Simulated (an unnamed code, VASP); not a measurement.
Two plane-wave programs on W14S27

```
W S
1.0
     7.88522   -2.73152    0.00000
    -6.30818   -5.46304    0.00000
     0.00000    0.00000  -12.14483
W S
14 27
Direct
  0.09524 0.61905 0.25000
  0.38095 0.47619 0.25000
  0.95238 0.19048 0.25000
  0.66667 0.33333 0.25000
  0.23810 0.04762 0.25000
  0.80952 0.76190 0.25000
  0.52381 0.90476 0.25000
  0.33333 0.66667 0.75000
  0.61905 0.52381 0.75000
  0.19048 0.23810 0.75000
  0.90476 0.38095 0.75000
  0.47619 0.09524 0.75000
  0.04762 0.80952 0.75000
  0.76190 0.95238 0.75000
  0.38095 0.47619 0.87966
  0.95238 0.19048 0.87966
  0.66667 0.33333 0.87966
  0.23810 0.04762 0.87966
  0.80952 0.76190 0.87966
  0.52381 0.90476 0.87966
  0.33333 0.66667 0.37966
  0.61905 0.52381 0.37966
  0.19048 0.23810 0.37966
  0.90476 0.38095 0.37966
  0.47619 0.09524 0.37966
  0.04762 0.80952 0.37966
  0.76190 0.95238 0.37966
  0.09524 0.61905 0.62034
  0.38095 0.47619 0.62034
  0.95238 0.19048 0.62034
  0.66667 0.33333 0.62034
  0.23810 0.04762 0.62034
  0.80952 0.76190 0.62034
  0.52381 0.90476 0.62034
  0.33333 0.66667 0.12034
  0.61905 0.52381 0.12034
  0.19048 0.23810 0.12034
  0.90476 0.38095 0.12034
  0.47619 0.09524 0.12034
  0.04762 0.80952 0.12034
  0.76190 0.95238 0.12034
```

Change from the starting cell: S vacancy (site f), charge +0, atoms relaxed at the host's cell.

Alike in both runs: task relaxation of the atoms; functional PBE; dispersion D3(BJ); k mesh 2 × 2 × 2; occupations gaussian, width 0.01 eV; no spin polarisation.

|  | VASP | unnamed code |
| --- | --- | --- |
| version | VASP 6.6.1 | unnamed code |
| potentials or method | VASP PAW PBE potentials, release 64 (W_sv, S) | scalar-relativistic, plane waves, PAW |
| plane-wave cutoff (eV) | 520 | 420 |
| valence electrons in the cell | 358 | 358 |

The unnamed code gave:

| Item | Value |
| --- | --- |
| gap on the k mesh at the Fermi level, each at its own relaxed structure (eV) | 0.63 |

**Question.** What did VASP give for the same quantities?

**Answer.** gap on the k mesh at the Fermi level, each at its own relaxed structure (eV): 0.64.

The k mesh is coarse, so the values compare programs but aren't converged. Neither program's run includes spin-orbit coupling.

Time and hardware:

|  | VASP | unnamed code |
| --- | --- | --- |
| wall time | not given | 106 s |
| run on | 1 MPI rank | 4 threads |
| processor | AMD EPYC 7R13 (Zen 3) | Arm Neoverse V1 |
| GPUs | 1 NVIDIA H100 GPU | none |
| launch command | `mpirun -np 1 vasp_std > vasp.out` | `dft run input.yaml --threads 4 --pin off --max-ram 6144MiB --backend cpu --events-out ev --progress --plain --runs-dir out` |

Each run was timed once on a shared host, so it is rough. The unnamed code's time covers its whole relaxation, of 5 steps. The unnamed code was a development build. These times show the scale of the cost.
